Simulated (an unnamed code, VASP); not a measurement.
# One calculation of GdN, two programs

The input INCAR:

```
ALGO = Normal
EDIFF = 1E-8
ENCUT = 520
GGA = PE
ISIF = 2
ISMEAR = -1
ISPIN = 2
LASPH = True
LCHARG = False
LEFG = True
LMAXMIX = 6
LORBIT = 11
LREAL = False
LWAVE = False
MAGMOM = 7 0
NBANDS = 22
NELM = 150
PREC = Accurate
SIGMA = 0.05
```

KPOINTS

```
k-points
0
Gamma
  15 15 15
```

The input POSCAR:

```
GdN
1.0
    0.0000000000      2.5082961196      2.5082961196
    2.5082961196      0.0000000000      2.5082961196
    2.5082961196      2.5082961196      0.0000000000
Gd N
1 1
Direct
    0.0000000000      0.0000000000      0.0000000000
    0.5000000000      0.5000000000      0.5000000000
```

Input for the unnamed code:

```yaml
crystal:
  lattice:
    - [0.0, 2.5082961196, 2.5082961196]
    - [2.5082961196, 0.0, 2.5082961196]
    - [2.5082961196, 2.5082961196, 0.0]
  atoms:
    - { symbol: Gd, position: [0.0, 0.0, 0.0], spin: 7.0 }
    - { symbol: "N", position: [0.5, 0.5, 0.5] }
magnetization:
  spin_polarized: true
kpoints:
  mp_grid: { grid: [15, 15, 15] }
scf:
  occupations: { method: fermi_dirac, width: 0.05 }
hamiltonian:
  xc: pbe
  pseudopotentials: { kind: paw }
output:
  forces: true
  stress: true
  eigenvalues: true
  efg: { contact_densities: true }
```

Change from the starting cell: volume scaled by 1.02, PAW files.

Alike in both runs: task electric field gradients; functional PBE; k mesh 15 × 15 × 15; occupations fermi-dirac, width 0.05 eV; collinear spin.

|  | VASP | unnamed code |
| --- | --- | --- |
| version | VASP 6.6.1 | unnamed code |
| potentials or method | VASP PAW PBE potentials, release 64 (Gd, N) | PAW with the unnamed code's default frozen-core files, scalar-relativistic |
| plane-wave cutoff (eV) | 520 | 420 |
| valence electrons in the cell | 23 | 23 |

VASP gave:

```
pressure (GPa)                                                : -2.7
net moment per atom (μB)                                      : 3.50
size of the moment on the site where the two differ most (μB) : 6.80
```

Question: Which values does the unnamed code return?

Answer: Pressure (GPa): -2.8; net moment per atom (μB): 3.50; size of the moment on the site where the two differ most (μB): 6.87.

Site moments also hang on the region over which each program counts them.

Neither program's run includes spin-orbit coupling.
